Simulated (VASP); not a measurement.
**Mg2CdO3: single point with PBE**

The system is Mg2CdO3.

```
Mg Cd O
1.0
     2.72572   -4.71146   -0.00119
     2.72572    4.71146   -0.00119
    -1.82359    0.00000    5.14700
Mg Cd O
4 2 6
Direct
  0.00000 0.00000 0.50000
  0.33468 0.66532 0.50000
  0.66532 0.33468 0.50000
  0.50000 0.50000 0.00000
  0.83252 0.16748 0.00000
  0.16748 0.83252 0.00000
  0.40842 0.09267 0.72508
  0.90733 0.59158 0.27492
  0.09267 0.40842 0.72508
  0.59158 0.90733 0.27492
  0.72418 0.72418 0.73841
  0.27582 0.27582 0.26159
```

* Program: VASP 6.6.1
* Task: single point
* Functional: PBE
* Potentials or basis: VASP PAW PBE potentials, release 64 (Mg, Cd, O)
* Cutoff: 520 eV
* k mesh: 6 × 6 × 6
* Occupations: gaussian, width 0.02 eV
* Spin: no spin polarisation

The pressure is 0.2 GPa. The largest force is 0.094 eV/Å and the band gap on the k mesh is 1.87 eV (least direct gap 2.29 eV).

Forces on the atoms (eV/Å):
```
Mg   0.000  0.000  0.000
Mg   0.000 -0.005  0.000
Mg   0.000  0.005  0.000
Mg   0.000  0.000  0.000
Cd   0.000  0.007  0.000
Cd   0.000 -0.007  0.000
O    0.023  0.043 -0.073
O   -0.023  0.043  0.073
O    0.023 -0.043 -0.073
O   -0.023 -0.043  0.073
O   -0.059  0.000 -0.074
O    0.059  0.000  0.074
```

Levels at points of the mesh, in eV from the valence-band top:
| k point | band 31 | band 32 | band 33 | band 34 | band 35 | band 36 | band 37 | band 38 |
| --- | --- | --- | --- | --- | --- | --- | --- | --- |
| (0.00, 0.00, 0.00) | -0.56 | -0.47 | -0.42 | -0.42 | 1.87 | 6.04 | 7.03 | 7.83 |
| (0.50, 0.00, 0.00) | -0.80 | -0.78 | -0.51 | -0.21 | 4.60 | 4.82 | 7.11 | 7.47 |
| (0.50, 0.50, 0.00) | -0.80 | -0.30 | -0.19 | 0.00 | 4.44 | 4.75 | 5.83 | 6.86 |
| (0.00, 0.00, 0.50) | -0.84 | -0.68 | -0.13 | -0.12 | 3.94 | 5.06 | 7.04 | 7.67 |
| (0.50, 0.00, 0.50) | -0.76 | -0.52 | -0.32 | -0.16 | 4.77 | 4.89 | 5.84 | 7.02 |
| (0.50, 0.50, 0.50) | -0.89 | -0.72 | -0.56 | -0.53 | 4.85 | 5.43 | 7.09 | 7.31 |

Wall time 12 min on 1 thread of Intel Xeon 8259CL, on a shared host, peak memory 0.44 GiB.

A k mesh can miss the band edges.
